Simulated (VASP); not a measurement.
# Si (Cccm) in VASP: a series of runs, part 3 of 3

VASP 6.6.1. The steps go on from the part before.

**5. Single point, PBE**

This run uses another cell than the first one, of 21.29 Å³/atom.

The input, INCAR:

```
SYSTEM = Si
  PREC = Accurate
  ENCUT = 520
  EDIFF = 1E-7
  ISMEAR = 0
  SIGMA = 0.1
  LREAL = .FALSE.
  LASPH = .TRUE.
  NELM = 60
  ALGO = Normal
  ISIF = 2
  LWAVE = .FALSE.
  LCHARG = .TRUE.
  GGA = PE
  LELF = .TRUE.
  LVHAR = .TRUE.
  NBANDS = 21
```

The input, KPOINTS:

```
regular mesh
0
G
  10 10 6
  0 0 0
```

The input, POSCAR:

```
Si
1.0
    2.1366356478     -4.2195577783      0.0000000000
    2.1366356478      4.2195577783      0.0000000000
    0.0000000000      0.0000000000      7.0853720046
Si
6
Direct
    0.5000000000      0.5000000000      0.7500000000
    0.5000000000      0.5000000000      0.2500000000
    0.3172143288      0.0995602443      0.5000000000
    0.6827856712      0.9004397557      0.5000000000
    0.0995602443      0.3172143288      0.0000000000
    0.9004397557      0.6827856712      0.0000000000
```

Potentials or basis: VASP PAW PBE potentials, release 64 (Si).

Started as:

```bash
cat potpaw_PBE.64/Si/POTCAR > POTCAR
mpirun -np 1 vasp_std > vasp.out
```

OUTCAR:

```text
SYSTEM = Si
   PREC = Accurate
   ENCUT = 520
   EDIFF = 1E-7
   ISMEAR = 0
   LREAL = .FALSE.
   LASPH = .TRUE.
   NELM = 60
   ISIF = 2
   GGA = PE

 ion  position               nearest neighbor table
   1  0.500  0.500  0.750-   3 2.35   4 2.35   5 2.35   6 2.35
   2  0.500  0.500  0.250-   3 2.35   4 2.35   5 2.35   6 2.35
   3  0.317  0.100  0.500-   1 2.35   2 2.35   4 2.41   4 2.56   4 3.10
   4  0.683  0.900  0.500-   1 2.35   2 2.35   3 2.41   3 2.56   3 3.10
   5  0.100  0.317  0.000-   1 2.35   2 2.35   6 2.41   6 2.56   6 3.10
   6  0.900  0.683  0.000-   1 2.35   2 2.35   5 2.41   5 2.56   5 3.10

  LATTYP: Found a base centered orthorhombic cell.
 ALAT       =     4.2732712956
 B/A-ratio  =     1.9748607034
 C/A-ratio  =     1.6580674417

  Lattice vectors:

 A1 = (   2.1366356478,  -4.2195577783,   0.0000000000)
 A2 = (   2.1366356478,   4.2195577783,   0.0000000000)
 A3 = (   0.0000000000,   0.0000000000,   7.0853720046)

Analysis of symmetry for initial positions (statically):
=====================================================================
 Subroutine PRICEL returns:
 Original cell was already a primitive cell.

 Routine SETGRP: Setting up the symmetry group for a
 base centered orthorhombic supercell.

 Subroutine GETGRP returns: Found  8 space group operations
 (whereof  4 operations were pure point group operations)
 out of a pool of  8 trial point group operations.

The static configuration has the point symmetry C_2h.
 The point group associated with its full space group is D_2h.

Analysis of symmetry for dynamics (positions and initial velocities):
=====================================================================
 Subroutine PRICEL returns:
 Original cell was already a primitive cell.

 Routine SETGRP: Setting up the symmetry group for a
 base centered orthorhombic supercell.

 Subroutine GETGRP returns: Found  8 space group operations
 (whereof  4 operations were pure point group operations)
 out of a pool of  8 trial point group operations.

The dynamic configuration has the point symmetry C_2h.
 The point group associated with its full space group is D_2h.

 Subroutine INISYM returns: Found  8 space group operations
 (whereof  4 operations are pure point group operations),
 and found     1 'primitive' translations

----------------------------------------------------------------------------------------

                                     Primitive cell

  volume of cell :     127.7586

  direct lattice vectors                    reciprocal lattice vectors
     2.136635648 -4.219557778  0.000000000     0.234012758 -0.118495830  0.000000000
     2.136635648  4.219557778  0.000000000     0.234012758  0.118495830  0.000000000
     0.000000000  0.000000000  7.085372005     0.000000000  0.000000000  0.141135850

  length of vectors
     4.729680722  4.729680722  7.085372005     0.262303703  0.262303703  0.141135850

  position of ions in fractional coordinates (direct lattice)
     0.500000000  0.500000000  0.750000000
     0.500000000  0.500000000  0.250000000
     0.317214329  0.099560244  0.500000000
[... 36 lines left out ...]

 Found    124 irreducible k-points:

 Following reciprocal coordinates:
            Coordinates               Weight
  0.000000  0.000000  0.000000      1.000000
  0.100000  0.000000  0.000000      4.000000
  0.200000  0.000000  0.000000      4.000000
  0.300000  0.000000  0.000000      4.000000
  0.400000  0.000000  0.000000      4.000000
  0.500000  0.000000  0.000000      2.000000
[... 16 lines left out ...]
  0.300000  0.300000  0.000000      2.000000
  0.400000  0.300000  0.000000      4.000000
 [... further k-points ...]
   k-points           NKPTS =    124   k-points in BZ     NKDIM =    124   number of bands    NBANDS=     21
   number of dos      NEDOS =    301   number of ions     NIONS =      6
   total plane-waves  NPLWV =  69984
   dimension x,y,z NGX =    36 NGY =   36 NGZ =   54
   dimension x,y,z NGXF=    72 NGYF=   72 NGZF=  108
   ions per type =               6
   NGX,Y,Z   is equivalent  to a cutoff of  12.65, 12.65, 12.67 a.u.
   NGXF,Y,Z  is equivalent  to a cutoff of  25.31, 25.31, 25.34 a.u.
 SYSTEM =  Si
   PREC   = accura    normal or accurate (medium, high low for compatibility)
   ISTART =      0    job   : 0-new  1-cont  2-samecut
   ICHARG =      2    charge: 1-file 2-atom 10-const
   ISPIN  =      1    spin polarized calculation?
   LNONCOLLINEAR =      F non collinear calculations
   LSORBIT =      F    spin-orbit coupling
   LASPH  =      T    aspherical Exc in radial PAW
   ENCUT  =  520.0 eV  38.22 Ry    6.18 a.u.   8.79  8.79 13.17*2*pi/ulx,y,z
   NELM   =     60;   NELMIN=  2; NELMDL= -5     # of ELM steps
   EDIFF  = 0.1E-06   stopping-criterion for ELM
   LREAL  =      F    real-space projection
   EDIFFG = 0.1E-05   stopping-criterion for IOM
   NSW    =      0    number of steps for IOM
   IBRION =     -1    ionic relax: 0-MD 1-quasi-New 2-CG
   NFREE  =      0    steps in history (QN), initial steepest desc. (CG)
   ISIF   =      2    stress and relaxation
   ISYM   =      2    0-nonsym 1-usesym 2-fastsym
   POTIM  = 0.5000    time-step for ionic-motion
   TEBEG  =    0.0;   TEEND  =   0.0 temperature during run
   PSTRESS=    0.0 pullay stress
   NELECT =      24.0000    total number of electrons
   NUPDOWN=      -1.0000    fix difference up-down
   EMIN   =  10.00;   EMAX   =-10.00  energy-range for DOS
   EFERMI =   0.00;   METHOD = LEGACY
   ISMEAR =     0;   SIGMA  =   0.10  broadening in eV -4-tet -1-fermi 0-gaus
   EFERMI_NEDOS =   21; number of points for ismear=-14 and -15
   IALGO  =     38    algorithm
   IMIX   =      4    mixing-type and parameters
     AMIX     =   0.40;   BMIX     =  1.00
     AMIX_MAG =   1.60;   BMIX_MAG =  1.00
  volume/ion in A,a.u.               =      21.29       143.69
  Fermi-wavevector in a.u.,A,eV,Ry     =   0.937595  1.771797 11.960666  0.879084
  Thomas-Fermi vector in A             =   2.064722
   LORBIT       =      0    0 simple, 1 ext, 2 COOP (PROOUT), +10 PAW based schemes
   GGA     = PE    functional components
   LHFCALC =     F    Hartree Fock is set to
   AEXX    =    0.0000 exact exchange contribution
   IVDW    =     0    specifies the selected vdW correction
   LEPSILON=     F    determine dielectric tensor
   LRPA    =     F    only Hartree local field effects (RPA)
 non-spin polarized calculation
 Gauss-broadening in eV      SIGMA  =   0.10
  energy-cutoff  :      520.00
  volume of cell :      127.76
 maximum number of plane-waves:      3462
   NGX = 17   NGY = 17   NGZ = 27

 number of electron      24.0000000 magnetization

 Free energy of the ion-electron system (eV)
  ---------------------------------------------------
  ext. energy  EPLUGINS =         0.00000000
  ---------------------------------------------------
  free energy    TOTEN  =       -30.08915302 eV

  energy without entropy =      -30.07708939  energy(sigma->0) =      -30.08312120

 E-fermi :   5.2971     XC(G=0):  -9.1938

 val. band max:        5.2947775971   @ k =   0.5000   0.3000   0.3333
 cond. band min:       5.2995911700   @ k =   0.4000   0.1000   0.5000
 fundamental gap:      0.0048135729
 Fermi energy:         5.2971347047

 k-point     1 :       0.0000    0.0000    0.0000
  band No.  band energies     occupation
      1      -6.7325      2.00000
      2      -4.7579      2.00000
      3      -3.1005      2.00000
      4       0.7947      2.00000
      5       0.9004      2.00000
      6       0.9533      2.00000
[... 565 lines left out ...]
     20       9.6376      0.00000
     21      10.6722      0.00000

 [... further k-points ...]

------------------------ aborting loop because EDIFF is reached ----------------------------------------

  FORCE on cell =-STRESS in cart. coord.  units (eV):
  Direction    XX          YY          ZZ          XY          YZ          ZX
  --------------------------------------------------------------------------------------
  -------------------------------------------------------------------------------------
  Total       -0.0646649     -0.0252854     -0.0626535      0.0000000      0.0000000      0.0000000
  in kB       -0.8109406     -0.3170953     -0.7857168      0.0000000      0.0000000      0.0000000
  external PRESSURE =      -0.6379176 kB  Pullay stress =       0.0000000 kB

 VOLUME and BASIS-vectors are now :
 -----------------------------------------------------------------------------
  energy-cutoff  :      520.00
  volume of cell :      127.76
      direct lattice vectors                 reciprocal lattice vectors
     2.136635648 -4.219557778  0.000000000     0.234012758 -0.118495830  0.000000000
     2.136635648  4.219557778  0.000000000     0.234012758  0.118495830  0.000000000
     0.000000000  0.000000000  7.085372005     0.000000000  0.000000000  0.141135850

 POSITION                                       TOTAL-FORCE (eV/Angst)
 -----------------------------------------------------------------------------------
      2.13664      0.00000      5.31403        -0.000000      0.000000     -0.000000
      2.13664      0.00000      1.77134        -0.000000      0.000000      0.000000
      0.89050     -0.91840      3.54269         0.007050      0.009252      0.000000
      3.38278      0.91840      3.54269        -0.007050     -0.009252      0.000000
      0.89050      0.91840      0.00000         0.007050     -0.009252      0.000000
      3.38278     -0.91840      0.00000        -0.007050      0.009252      0.000000
 -----------------------------------------------------------------------------------
    total drift:                               -0.000000     -0.000000     -0.000000

  FREE ENERGIE OF THE ION-ELECTRON SYSTEM (eV)
  ---------------------------------------------------
  free  energy   TOTEN  =       -30.0891530217 eV

  energy  without entropy=      -30.0770893852  energy(sigma->0) =      -30.08312120
```

Run time: 3.9 min. Hardware: 1 thread of Intel Xeon Platinum 8488C (Sapphire Rapids), shared host; peak memory 0.39 GiB.

Results:

```
Free energy            : -30.0892 eV
Pressure               : -0.1 GPa
Largest force          : 0.012 eV/Å
Band gap on the k mesh : zero (bands 12 and 13 overlap by 1.02 eV)
```

Forces on the atoms (eV/Å):
```
Si   0.000  0.000  0.000
Si   0.000  0.000  0.000
Si   0.007  0.009  0.000
Si  -0.007 -0.009  0.000
Si   0.007 -0.009  0.000
Si  -0.007  0.009  0.000
```

**6. The runs side by side**

```csv
level,cell,k mesh,smearing,gap on the mesh (eV),pressure (GPa),largest force (eV/Å)
PBE,"a = 4.362, b = 4.362, c = 6.169 Å, angles 90.0, 90.0, 119.6°, 6 atoms, atomic positions A",4 × 4 × 4,gaussian 0.1 eV,none,27.7,1.64
PBE,"a = 4.273, b = 4.730, c = 14.171 Å, angles 90.0, 90.0, 116.9°, 12 atoms, atomic positions B",6 × 6 × 2,gaussian 0.2 eV,none,0.1,0.06
PBE+D4,"a = 4.690, b = 4.690, c = 7.003 Å, angles 90.0, 90.0, 127.6°, 6 atoms, atomic positions C",10 × 10 × 6,gaussian 0.1 eV,none,-0.1,0.01
PBE,"a = 4.730, b = 4.730, c = 7.085 Å, angles 90.0, 90.0, 126.3°, 6 atoms, atomic positions D",10 × 10 × 6,gaussian 0.1 eV,none,-0.1,0.01
```

Alike in all rows: task single point; potentials or basis VASP PAW PBE potentials, release 64 (Si); no spin polarisation; cutoff (eV) 520.

Caveats: some runs use coarse meshes; forces of over 1 eV/Å act on the atoms, so gaps and moduli don't describe the material at rest (at least some runs); semilocal functionals underestimate gaps, and a narrow one can read as zero (at least some runs).

Absolute energies hang on the potentials; compare differences alone.

The gap in the log of VASP goes by the Fermi energy; the results here count the filled bands.